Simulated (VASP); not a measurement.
# BaReTe2 (P-6m2) in VASP: single point with PBE

Aim: the single point of BaReTe2 with PBE.

Program: VASP 6.6.1. These are calculated values, not measurements. Logs are shortened: lines on timing, memory, paths and dates and some standing lists are left out, and cuts for length are marked.

## (1) The cell of the first run

The structure is hexagonal, space group P-6m2 (No. 187). Conventional cell: a = 3.241 Å, b = 3.241 Å, c = 9.008 Å, α = 90.00°, β = 90.00°, γ = 120.00°. Within 4.2 Å of Ba (site symmetry -6m2) lie 6 Te at 3.20 Å and 6 Ba at 3.24 Å. Within 3.5 Å of Re (site symmetry -6m2) lie 6 Te at 2.67 Å and 6 Re at 3.24 Å. Within 3.5 Å of Te (site symmetry 3m) lie 3 Re at 2.67 Å and 3 Ba at 3.20 Å and 6 Te at 3.24 Å.

## (2) Single point, PBE

File INCAR:

```
SYSTEM = BaReTe2
PREC = Accurate
ENCUT = 500
EDIFF = 1E-6
ISMEAR = 0
SIGMA = 0.1
LREAL = .FALSE.
LASPH = .TRUE.
NELM = 300
ALGO = All
ISIF = 2
LWAVE = .FALSE.
LCHARG = .TRUE.
GGA = PE
LVHAR = .TRUE.
NBANDS = 22
GGA_COMPAT = .FALSE.
ISEARCH = 1
KPAR = 4
```

File KPOINTS:

```
Automatic mesh
0
G
  6 6 2
  0 0 0
```

File POSCAR:

```
BaReTe2
1.0
    3.2407181700      0.0000000000      0.0000000000
   -1.6203590800      2.8065442600      0.0000000000
    0.0000000000      0.0000000000      9.0082521000
Ba Re Te
1 1 2
Direct
    0.0000000000      0.0000000000      0.5000000000
    0.3333333300      0.6666666700      0.0000000000
    0.6666666700      0.3333333300      0.2118190900
    0.6666666700      0.3333333300      0.7881809100
```

Potentials or basis: VASP PAW PBE potentials, release 64 (Ba_sv, Re, Te).

Command:

```
cat potpaw_PBE.64/Ba_sv/POTCAR potpaw_PBE.64/Re/POTCAR potpaw_PBE.64/Te/POTCAR > POTCAR
mpirun -np 4 vasp_std > vasp.out
```

OUTCAR:

```text
SYSTEM = BaReTe2
   PREC = Accurate
   ENCUT = 500
   EDIFF = 1E-6
   ISMEAR = 0
   LREAL = .FALSE.
   LASPH = .TRUE.
   NELM = 300
   ISIF = 2
   GGA = PE

 ion  position               nearest neighbor table
   1  0.000  0.000  0.500-   3 3.20   4 3.20   3 3.20   4 3.20   3 3.20   4 3.20
   2  0.333  0.667  0.000-   3 2.67   4 2.67   3 2.67   4 2.67   3 2.67   4 2.67
   3  0.667  0.333  0.212-   2 2.67   2 2.67   2 2.67   1 3.20   1 3.20   1 3.20
   4  0.667  0.333  0.788-   2 2.67   2 2.67   2 2.67   1 3.20   1 3.20   1 3.20

  LATTYP: Found a hexagonal cell.
 ALAT       =     3.2407181700
 C/A-ratio  =     2.7797085792

  Lattice vectors:

 A1 = (   3.2407181700,   0.0000000000,   0.0000000000)
 A2 = (  -1.6203590800,   2.8065442600,   0.0000000000)
 A3 = (   0.0000000000,   0.0000000000,   9.0082521000)

Analysis of symmetry for initial positions (statically):
=====================================================================
 Subroutine PRICEL returns:
 Original cell was already a primitive cell.

 Routine SETGRP: Setting up the symmetry group for a
 hexagonal supercell.

 Subroutine GETGRP returns: Found 12 space group operations
 (whereof 12 operations were pure point group operations)
 out of a pool of 24 trial point group operations.

The static configuration has the point symmetry D_3h.

Analysis of symmetry for dynamics (positions and initial velocities):
=====================================================================
 Subroutine PRICEL returns:
 Original cell was already a primitive cell.

 Routine SETGRP: Setting up the symmetry group for a
 hexagonal supercell.

 Subroutine GETGRP returns: Found 12 space group operations
 (whereof 12 operations were pure point group operations)
 out of a pool of 24 trial point group operations.

The dynamic configuration has the point symmetry D_3h.

 Subroutine INISYM returns: Found 12 space group operations
 (whereof 12 operations are pure point group operations),
 and found     1 'primitive' translations

----------------------------------------------------------------------------------------

                                     Primitive cell

  volume of cell :      81.9320

  direct lattice vectors                    reciprocal lattice vectors
     3.240718170  0.000000000  0.000000000     0.308573578  0.178155038  0.000000000
    -1.620359080  2.806544260  0.000000000     0.000000000  0.356310077  0.000000000
     0.000000000  0.000000000  9.008252100     0.000000000  0.000000000  0.111009327

  length of vectors
     3.240718170  3.240718166  9.008252100     0.356310076  0.356310077  0.111009327

  position of ions in fractional coordinates (direct lattice)
     0.000000000  0.000000000  0.500000000
     0.333333330  0.666666670  0.000000000
     0.666666670  0.333333330  0.211819090
     0.666666670  0.333333330  0.788180910

  ion indices of the primitive-cell ions
   primitive index   ion index
                 1           1
                 2           2
                 3           3
                 4           4

----------------------------------------------------------------------------------------

 KPOINTS: Automatic mesh

Automatic generation of k-mesh.
 Grid dimensions read from file:
 generate k-points for:    6    6    2

 Generating k-lattice:

  Cartesian coordinates                     Fractional coordinates (reciprocal lattice)
     0.051428930  0.029692506  0.000000000     0.166666667  0.000000000  0.000000000
     0.000000000  0.059385013  0.000000000     0.000000000  0.166666667  0.000000000
     0.000000000  0.000000000  0.055504663     0.000000000  0.000000000  0.500000000

  Length of vectors
     0.059385013  0.059385013  0.055504663

  Shift w.r.t. Gamma in fractional coordinates (k-lattice)
     0.000000000  0.000000000  0.000000000

 Subroutine IBZKPT returns following result:
 ===========================================

 Found     14 irreducible k-points:

 Following reciprocal coordinates:
            Coordinates               Weight
  0.000000  0.000000  0.000000      1.000000
  0.166667  0.000000  0.000000      6.000000
  0.333333  0.000000  0.000000      6.000000
  0.500000 -0.000000  0.000000      3.000000
  0.166667  0.166667  0.000000      6.000000
  0.333333  0.166667  0.000000     12.000000
  0.333333  0.333333  0.000000      2.000000
  0.000000  0.000000  0.500000      1.000000
  0.166667  0.000000  0.500000      6.000000
  0.333333  0.000000  0.500000      6.000000
  0.500000 -0.000000  0.500000      3.000000
  0.166667  0.166667  0.500000      6.000000
  0.333333  0.166667  0.500000     12.000000
  0.333333  0.333333  0.500000      2.000000
   k-points           NKPTS =     14   k-points in BZ     NKDIM =     14   number of bands    NBANDS=     22
   number of dos      NEDOS =    301   number of ions     NIONS =      4
   total plane-waves  NPLWV =  40320
   dimension x,y,z NGX =    24 NGY =   24 NGZ =   70
   dimension x,y,z NGXF=    48 NGYF=   48 NGZF=  140
   ions per type =               1   1   2
   NGX,Y,Z   is equivalent  to a cutoff of  12.31, 12.31, 12.92 a.u.
   NGXF,Y,Z  is equivalent  to a cutoff of  24.62, 24.62, 25.84 a.u.
 SYSTEM =  BaReTe2
   PREC   = accura    normal or accurate (medium, high low for compatibility)
   ISTART =      0    job   : 0-new  1-cont  2-samecut
   ICHARG =      2    charge: 1-file 2-atom 10-const
   ISPIN  =      1    spin polarized calculation?
   LNONCOLLINEAR =      F non collinear calculations
   LSORBIT =      F    spin-orbit coupling
   LASPH  =      T    aspherical Exc in radial PAW
   ENCUT  =  500.0 eV  36.75 Ry    6.06 a.u.   5.91  5.91 16.42*2*pi/ulx,y,z
   NELM   =    300;   NELMIN=  2; NELMDL= -5     # of ELM steps
   EDIFF  = 0.1E-05   stopping-criterion for ELM
   LREAL  =      F    real-space projection
   EDIFFG = 0.1E-04   stopping-criterion for IOM
   NSW    =      0    number of steps for IOM
   IBRION =     -1    ionic relax: 0-MD 1-quasi-New 2-CG
   NFREE  =      0    steps in history (QN), initial steepest desc. (CG)
   ISIF   =      2    stress and relaxation
   ISYM   =      2    0-nonsym 1-usesym 2-fastsym
   POTIM  = 0.5000    time-step for ionic-motion
   TEBEG  =    0.0;   TEEND  =   0.0 temperature during run
   PSTRESS=    0.0 pullay stress
   NELECT =      29.0000    total number of electrons
   NUPDOWN=      -1.0000    fix difference up-down
   EMIN   =  10.00;   EMAX   =-10.00  energy-range for DOS
   EFERMI =   0.00;   METHOD = LEGACY
   ISMEAR =     0;   SIGMA  =   0.10  broadening in eV -4-tet -1-fermi 0-gaus
   EFERMI_NEDOS =   21; number of points for ismear=-14 and -15
   IALGO  =     58    algorithm
   IMIX   =      4    mixing-type and parameters
     AMIX     =   0.40;   BMIX     =  1.00
     AMIX_MAG =   1.60;   BMIX_MAG =  1.00
  volume/ion in A,a.u.               =      20.48       138.23
  Fermi-wavevector in a.u.,A,eV,Ry     =   1.158038  2.188375 18.246131  1.341053
  Thomas-Fermi vector in A             =   2.294644
   LORBIT       =      0    0 simple, 1 ext, 2 COOP (PROOUT), +10 PAW based schemes
   GGA     = PE    functional components
   LHFCALC =     F    Hartree Fock is set to
   AEXX    =    0.0000 exact exchange contribution
   IVDW    =     0    specifies the selected vdW correction
   LEPSILON=     F    determine dielectric tensor
   LRPA    =     F    only Hartree local field effects (RPA)
 non-spin polarized calculation
 Gauss-broadening in eV      SIGMA  =   0.10
  energy-cutoff  :      500.00
  volume of cell :       81.93
 maximum number of plane-waves:      2100
 NGX is ok and might be reduce to    24

 number of electron      29.0000000 magnetization

 Free energy of the ion-electron system (eV)
  ---------------------------------------------------
  ext. energy  EPLUGINS =         0.00000000
  ---------------------------------------------------
  free energy    TOTEN  =       -17.51823018 eV

  energy without entropy =      -17.49819495  energy(sigma->0) =      -17.50821257

 E-fermi :  10.3456     XC(G=0): -11.7124

 val. band max:       10.3398746772   @ k =   0.3333   0.1667   0.0000
 cond. band min:      10.3724245177   @ k =   0.3333   0.3333   0.0000
 fundamental gap:      0.0325498405
 Fermi energy:        10.3456383256

 k-point     1 :       0.0000    0.0000    0.0000
  band No.  band energies     occupation
      1     -18.7145      2.00000
      2      -5.8516      2.00000
      3      -5.2039      2.00000
      4      -2.4653      2.00000
      5      -1.4858      2.00000
      6      -1.4858      2.00000
[... 14 lines left out ...]
     21      14.9895      0.00000
     22      16.7674      0.00000

 k-point     2 :       0.1667    0.0000    0.0000
  band No.  band energies     occupation
      1     -18.4987      2.00000
      2      -5.4473      2.00000
      3      -4.7303      2.00000
      4      -2.7882      2.00000
      5      -2.2687      2.00000
      6      -1.7843      2.00000
[... 14 lines left out ...]
     21      14.6445      0.00000
     22      15.3160      0.00000

 k-point     3 :       0.3333    0.0000    0.0000
  band No.  band energies     occupation
      1     -18.0183      2.00000
      2      -5.1176      2.00000
      3      -4.3845      2.00000
      4      -3.0636      2.00000
      5      -2.3109      2.00000
      6      -1.8668      2.00000
[... 14 lines left out ...]
     21      15.6887      0.00000
     22      15.9474      0.00000
[... 226 lines left out ...]
 k-point    13 :       0.3333    0.1667    0.5000
  band No.  band energies     occupation
      1     -17.7518      2.00000
      2      -5.5358      2.00000
      3      -3.6525      2.00000
      4      -3.4025      2.00000
      5      -1.8413      2.00000
      6      -1.7381      2.00000
[... 14 lines left out ...]
     21      15.1140      0.00000
     22      15.8202      0.00000

 k-point    14 :       0.3333    0.3333    0.5000
  band No.  band energies     occupation
      1     -17.6131      2.00000
      2      -5.0340      2.00000
      3      -4.7707      2.00000
      4      -3.1987      2.00000
      5      -1.5024      2.00000
      6      -1.1849      2.00000
[... 14 lines left out ...]
     21      15.2835      0.00000
     22      16.4608      0.00000

------------------------ aborting loop because EDIFF is reached ----------------------------------------

  FORCE on cell =-STRESS in cart. coord.  units (eV):
  Direction    XX          YY          ZZ          XY          YZ          ZX
  --------------------------------------------------------------------------------------
  -------------------------------------------------------------------------------------
  Total       12.9971694     12.9971694     17.9254099      0.0000000      0.0000000     -0.0000000
  in kB      254.1591032    254.1591029    350.5306407      0.0000005      0.0000000     -0.0000000
  external PRESSURE =     286.2829489 kB  Pullay stress =       0.0000000 kB

 VOLUME and BASIS-vectors are now :
 -----------------------------------------------------------------------------
  energy-cutoff  :      500.00
  volume of cell :       81.93
      direct lattice vectors                 reciprocal lattice vectors
     3.240718170  0.000000000  0.000000000     0.308573578  0.178155038  0.000000000
    -1.620359080  2.806544260  0.000000000     0.000000000  0.356310077  0.000000000
     0.000000000  0.000000000  9.008252100     0.000000000  0.000000000  0.111009327

 POSITION                                       TOTAL-FORCE (eV/Angst)
 -----------------------------------------------------------------------------------
      0.00000      0.00000      4.50413         0.000000      0.000000      0.000000
     -0.00000      1.87103      0.00000        -0.000000      0.000000      0.000000
      1.62036      0.93551      1.90812        -0.000000      0.000000     -0.527376
      1.62036      0.93551      7.10013        -0.000000      0.000000      0.527376
 -----------------------------------------------------------------------------------
    total drift:                               -0.000007      0.000004      0.000000

  FREE ENERGIE OF THE ION-ELECTRON SYSTEM (eV)
  ---------------------------------------------------
  free  energy   TOTEN  =       -17.5182301788 eV

  energy  without entropy=      -17.4981967008  energy(sigma->0) =      -17.50821344
```

It took 1.7 min on 4 MPI ranks of Intel Xeon Platinum 8259CL at 2.50GHz (Skylake/Cascade Lake), shared host; peak memory 0.21 GiB.

Results:

| Quantity | Value |
| --- | --- |
| Free energy | -17.5182 eV |
| Pressure | 28.6 GPa |
| Largest force | 0.527 eV/Å |
| Band gap on the k mesh | zero (an odd number of electrons rules out a gap without spin polarisation) |

Forces in eV/Å, atoms in the order of the input:
```
Ba   0.000  0.000  0.000
Re   0.000  0.000  0.000
Te   0.000  0.000 -0.527
Te   0.000  0.000  0.527
```

Caveat: the k points lie up to 0.37 Å⁻¹ apart, too coarse for converged energies and pressures of a metal; spin-orbit coupling is left out, which moves the levels of the heavy elements; an odd number of electrons without spin polarisation forces a metal; a magnetic or distorted state may lie lower.

The gap in the log of VASP goes by the Fermi energy; the results here count the filled bands.